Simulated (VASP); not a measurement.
# HfB2 (P6/mmm) in VASP: single point with PBEsol

Aim: the single point of HfB2 with PBEsol.

Program: VASP 6.6.1. These are calculated values, not measurements. Logs are shortened: lines on timing, memory, paths and dates and some standing lists are left out, and cuts for length are marked.

### 1 The cell of the first run

Symmetry: P6/mmm, No. 191, hexagonal system. The conventional cell has a = 3.140 Å, b = 3.140 Å, c = 3.428 Å, α = 90.00°, β = 90.00°, γ = 120.00°. Hf (site symmetry 6/mmm) has 12 B at 2.49 Å and 8 Hf at 3.14 to 3.43 Å within 3.5 Å. B (site symmetry -6m2) has 3 B at 1.81 Å and 6 Hf at 2.49 Å within 2.5 Å.

### 2 Single point, PBEsol

INCAR reads:

```
SYSTEM = HfB2
PREC = Accurate
ENCUT = 500
EDIFF = 1E-6
ISMEAR = 0
SIGMA = 0.1
LREAL = .False.
LASPH = .True.
NELM = 120
ALGO = Normal
ISIF = 2
LWAVE = .False.
LCHARG = .False.
GGA = PS
NBANDS = 15
GGA_COMPAT = .False.
```

KPOINTS reads:

```
Automatic mesh
0
Gamma
  13 13 10
  0 0 0
```

POSCAR reads:

```
HfB2
1.0
    3.1400000000      0.0000000000      0.0000000000
   -1.5700000000      2.7193200000      0.0000000000
    0.0000000000      0.0000000000      3.4278000000
Hf B
1 2
Direct
    0.0000000000      0.0000000000      0.0000000000
    0.3333333333      0.6666666667      0.5000000000
    0.6666666667      0.3333333333      0.5000000000
```

Potentials or basis: VASP PAW PBE potentials, release 64 (Hf_pv, B).

Run with:

```
cat potpaw_PBE.64/Hf_pv/POTCAR potpaw_PBE.64/B/POTCAR > POTCAR
mpirun -np 1 vasp_std > vasp.out
```

OUTCAR:

```text
SYSTEM = HfB2
   PREC = Accurate
   ENCUT = 500
   EDIFF = 1E-6
   ISMEAR = 0
   LREAL = .False.
   LASPH = .True.
   NELM = 120
   ISIF = 2
   GGA = PS

 ion  position               nearest neighbor table
   1  0.000  0.000  0.000-   2 2.49   3 2.49   2 2.49   3 2.49   3 2.49   3 2.49   2 2.49   2 2.49
                             3 2.49   3 2.49   2 2.49   2 2.49
   2  0.333  0.667  0.500-   3 1.81   3 1.81   3 1.81   1 2.49   1 2.49   1 2.49   1 2.49   1 2.49
                             1 2.49
   3  0.667  0.333  0.500-   2 1.81   2 1.81   2 1.81   1 2.49   1 2.49   1 2.49   1 2.49   1 2.49
                             1 2.49

  LATTYP: Found a hexagonal cell.
 ALAT       =     3.1400000000
 C/A-ratio  =     1.0916560510

  Lattice vectors:

 A1 = (   3.1400000000,   0.0000000000,   0.0000000000)
 A2 = (  -1.5700000000,   2.7193200000,   0.0000000000)
 A3 = (   0.0000000000,   0.0000000000,   3.4278000000)

Analysis of symmetry for initial positions (statically):
=====================================================================
 Subroutine PRICEL returns:
 Original cell was already a primitive cell.

 Routine SETGRP: Setting up the symmetry group for a
 hexagonal supercell.

 Subroutine GETGRP returns: Found 24 space group operations
 (whereof 24 operations were pure point group operations)
 out of a pool of 24 trial point group operations.

The static configuration has the point symmetry D_6h.

Analysis of symmetry for dynamics (positions and initial velocities):
=====================================================================
 Subroutine PRICEL returns:
 Original cell was already a primitive cell.

 Routine SETGRP: Setting up the symmetry group for a
 hexagonal supercell.

 Subroutine GETGRP returns: Found 24 space group operations
 (whereof 24 operations were pure point group operations)
 out of a pool of 24 trial point group operations.

The dynamic configuration has the point symmetry D_6h.

 Subroutine INISYM returns: Found 24 space group operations
 (whereof 24 operations are pure point group operations),
 and found     1 'primitive' translations

----------------------------------------------------------------------------------------

                                     Primitive cell

  volume of cell :      29.2688

  direct lattice vectors                    reciprocal lattice vectors
     3.140000000  0.000000000  0.000000000     0.318471338  0.183869497  0.000000000
    -1.570000000  2.719320000  0.000000000     0.000000000  0.367738994  0.000000000
     0.000000000  0.000000000  3.427800000     0.000000000  0.000000000  0.291732306

  length of vectors
     3.140000000  3.140000201  3.427800000     0.367739017  0.367738994  0.291732306

  position of ions in fractional coordinates (direct lattice)
     0.000000000  0.000000000  0.000000000
     0.333333333  0.666666667  0.500000000
     0.666666667  0.333333333  0.500000000

  ion indices of the primitive-cell ions
   primitive index   ion index
                 1           1
                 2           2
                 3           3

----------------------------------------------------------------------------------------

 KPOINTS: Automatic mesh

Automatic generation of k-mesh.
 Grid dimensions read from file:
 generate k-points for:   13   13   10

 Generating k-lattice:

  Cartesian coordinates                     Fractional coordinates (reciprocal lattice)
     0.024497795  0.014143807  0.000000000     0.076923077 -0.000000000  0.000000000
     0.000000000  0.028287615  0.000000000     0.000000000  0.076923077  0.000000000
     0.000000000  0.000000000  0.029173231     0.000000000  0.000000000  0.100000000

  Length of vectors
     0.028287617  0.028287615  0.029173231

  Shift w.r.t. Gamma in fractional coordinates (k-lattice)
     0.000000000  0.000000000  0.000000000

 Subroutine IBZKPT returns following result:
 ===========================================

 Found    126 irreducible k-points:

 Following reciprocal coordinates:
            Coordinates               Weight
  0.000000  0.000000  0.000000      1.000000
  0.076923  0.000000  0.000000      6.000000
  0.153846  0.000000  0.000000      6.000000
  0.230769 -0.000000  0.000000      6.000000
  0.307692  0.000000  0.000000      6.000000
  0.384615 -0.000000  0.000000      6.000000
[... 16 lines left out ...]
  0.076923  0.000000  0.100000     12.000000
  0.153846  0.000000  0.100000     12.000000
 [... further k-points ...]
   k-points           NKPTS =    126   k-points in BZ     NKDIM =    126   number of bands    NBANDS=     15
   number of dos      NEDOS =    301   number of ions     NIONS =      3
   total plane-waves  NPLWV =  16128
   dimension x,y,z NGX =    24 NGY =   24 NGZ =   28
   dimension x,y,z NGXF=    48 NGYF=   48 NGZF=   56
   ions per type =               1   2
   NGX,Y,Z   is equivalent  to a cutoff of  12.71, 12.71, 13.58 a.u.
   NGXF,Y,Z  is equivalent  to a cutoff of  25.41, 25.41, 27.16 a.u.
 SYSTEM =  HfB2
   PREC   = accura    normal or accurate (medium, high low for compatibility)
   ISTART =      0    job   : 0-new  1-cont  2-samecut
   ICHARG =      2    charge: 1-file 2-atom 10-const
   ISPIN  =      1    spin polarized calculation?
   LNONCOLLINEAR =      F non collinear calculations
   LSORBIT =      F    spin-orbit coupling
   LASPH  =      T    aspherical Exc in radial PAW
   ENCUT  =  500.0 eV  36.75 Ry    6.06 a.u.   5.72  5.72  6.25*2*pi/ulx,y,z
   NELM   =    120;   NELMIN=  2; NELMDL= -5     # of ELM steps
   EDIFF  = 0.1E-05   stopping-criterion for ELM
   LREAL  =      F    real-space projection
   EDIFFG = 0.1E-04   stopping-criterion for IOM
   NSW    =      0    number of steps for IOM
   IBRION =     -1    ionic relax: 0-MD 1-quasi-New 2-CG
   NFREE  =      0    steps in history (QN), initial steepest desc. (CG)
   ISIF   =      2    stress and relaxation
   ISYM   =      2    0-nonsym 1-usesym 2-fastsym
   POTIM  = 0.5000    time-step for ionic-motion
   TEBEG  =    0.0;   TEEND  =   0.0 temperature during run
   PSTRESS=    0.0 pullay stress
   NELECT =      16.0000    total number of electrons
   NUPDOWN=      -1.0000    fix difference up-down
   EMIN   =  10.00;   EMAX   =-10.00  energy-range for DOS
   EFERMI =   0.00;   METHOD = LEGACY
   ISMEAR =     0;   SIGMA  =   0.10  broadening in eV -4-tet -1-fermi 0-gaus
   EFERMI_NEDOS =   21; number of points for ismear=-14 and -15
   IALGO  =     38    algorithm
   IMIX   =      4    mixing-type and parameters
     AMIX     =   0.40;   BMIX     =  1.00
     AMIX_MAG =   1.60;   BMIX_MAG =  1.00
  volume/ion in A,a.u.               =       9.76        65.84
  Fermi-wavevector in a.u.,A,eV,Ry     =   1.338586  2.529561 24.379096  1.791813
  Thomas-Fermi vector in A             =   2.467045
   LORBIT       =      0    0 simple, 1 ext, 2 COOP (PROOUT), +10 PAW based schemes
   GGA     = PS    functional components
   LHFCALC =     F    Hartree Fock is set to
   AEXX    =    0.0000 exact exchange contribution
   IVDW    =     0    specifies the selected vdW correction
   LEPSILON=     F    determine dielectric tensor
   LRPA    =     F    only Hartree local field effects (RPA)
 non-spin polarized calculation
 Gauss-broadening in eV      SIGMA  =   0.10
  energy-cutoff  :      500.00
  volume of cell :       29.27
 maximum number of plane-waves:       760
 NGX is ok and might be reduce to    24

 number of electron      16.0000000 magnetization

 Free energy of the ion-electron system (eV)
  ---------------------------------------------------
  ext. energy  EPLUGINS =         0.00000000
  ---------------------------------------------------
  free energy    TOTEN  =       -27.86315128 eV

  energy without entropy =      -27.86115655  energy(sigma->0) =      -27.86215392

 E-fermi :   7.8173     XC(G=0): -12.7541

 val. band max:        7.8149617160   @ k =   0.0000   0.0000   0.5000
 cond. band min:       7.8483465374   @ k =   0.3077   0.1538   0.0000
 fundamental gap:      0.0333848213
 Fermi energy:         7.8173438088

 k-point     1 :       0.0000    0.0000    0.0000
  band No.  band energies     occupation
      1     -22.8251      2.00000
      2     -22.3309      2.00000
      3     -22.3309      2.00000
      4      -6.1273      2.00000
      5       4.6432      2.00000
      6       4.6432      2.00000
      7       4.6631      2.00000
      8       5.0633      2.00000
      9      11.7329      0.00000
     10      11.7329      0.00000
     11      12.5528      0.00000
     12      12.5528      0.00000
     13      12.6212      0.00000
     14      12.6271      0.00000
     15      12.6271      0.00000

 k-point     2 :       0.0769    0.0000    0.0000
  band No.  band energies     occupation
      1     -22.8174      2.00000
      2     -22.3788      2.00000
      3     -22.3415      2.00000
      4      -5.9971      2.00000
      5       4.2848      2.00000
      6       4.6430      2.00000
      7       4.7869      2.00000
      8       4.9404      2.00000
      9      11.3966      0.00000
     10      11.6429      0.00000
     11      11.7876      0.00000
     12      11.9117      0.00000
     13      13.0704      0.00000
     14      13.5335      0.00000
     15      13.7579      0.00000
[... 365 lines left out ...]
      3     -22.3391      2.00000
      4      -5.8328      2.00000
      5       3.6182      2.00000
      6       4.3732      2.00000
      7       4.7276      2.00000
      8       6.0235      2.00000
      9      10.4271      0.00000
     10      10.4683      0.00000
     11      12.0959      0.00000
     12      12.3645      0.00000
     13      13.3004      0.00000
     14      13.8298      0.00000
     15      14.3036      0.00000

 k-point    24 :       0.1538    0.0000    0.1000
  band No.  band energies     occupation
      1     -22.8269      2.00000
      2     -22.5061      2.00000
      3     -22.3681      2.00000
      4      -5.4658      2.00000
      5       3.3988      2.00000
      6       3.7896      2.00000
      7       4.6496      2.00000
      8       5.8617      2.00000
      9       9.9250      0.00000
     10      10.2699      0.00000
     11      12.4633      0.00000
     12      12.6062      0.00000
     13      13.2757      0.00000
     14      14.5800      0.00000
     15      15.1865      0.00000

 [... further k-points ...]

------------------------ aborting loop because EDIFF is reached ----------------------------------------

  FORCE on cell =-STRESS in cart. coord.  units (eV):
  Direction    XX          YY          ZZ          XY          YZ          ZX
  --------------------------------------------------------------------------------------
  -------------------------------------------------------------------------------------
  Total       -0.4003038     -0.4003039      0.3367366      0.0000000      0.0000000     -0.0000000
  in kB      -21.9126503    -21.9126541     18.4329763      0.0000000      0.0000000     -0.0000000
  external PRESSURE =      -8.4641094 kB  Pullay stress =       0.0000000 kB

 VOLUME and BASIS-vectors are now :
 -----------------------------------------------------------------------------
  energy-cutoff  :      500.00
  volume of cell :       29.27
      direct lattice vectors                 reciprocal lattice vectors
     3.140000000  0.000000000  0.000000000     0.318471338  0.183869497  0.000000000
    -1.570000000  2.719320000  0.000000000     0.000000000  0.367738994  0.000000000
     0.000000000  0.000000000  3.427800000     0.000000000  0.000000000  0.291732306

 POSITION                                       TOTAL-FORCE (eV/Angst)
 -----------------------------------------------------------------------------------
      0.00000      0.00000      0.00000        -0.000000      0.000000     -0.000000
     -0.00000      1.81288      1.71390         0.000000      0.000000     -0.000000
      1.57000      0.90644      1.71390        -0.000000     -0.000000      0.000000
 -----------------------------------------------------------------------------------
    total drift:                               -0.000000      0.000000      0.000000

  FREE ENERGIE OF THE ION-ELECTRON SYSTEM (eV)
  ---------------------------------------------------
  free  energy   TOTEN  =       -27.8631512785 eV

  energy  without entropy=      -27.8611565518  energy(sigma->0) =      -27.86215392
```

Run time: 25 s. Hardware: 1 thread of Intel Xeon 8481C, shared host; peak memory 0.18 GiB.

What came out:

```yaml
Free_energy: -27.8632 eV
Pressure: -0.8 GPa
Band_gap_on_the_k_mesh: zero (bands 8 and 9 overlap by 1.12 eV)
```

Stress tensor (GPa, compression positive):
```
-2.19  0.00  0.00
 0.00 -2.19  0.00
 0.00  0.00  1.84
```

Levels at points of the mesh, in eV from the Fermi level:
```
           k point  band 4  band 5  band 6  band 7  band 8  band 9  band 10  band 11  band 12  band 13
(0.00, 0.00, 0.00)  -13.94   -3.17   -3.17   -3.15   -2.75    3.92     3.92     4.74     4.74     4.80
(0.00, 0.00, 0.50)  -11.37   -8.56   -1.37   -1.37    0.00    0.00     0.83     0.83     2.38     4.86
```

Caveat: the PAW data sets were made with another functional, which shifts forces and pressure a little; spin-orbit coupling is left out, which moves the levels of the heavy elements.

The gap in the log of VASP goes by the Fermi energy; the results here count the filled bands.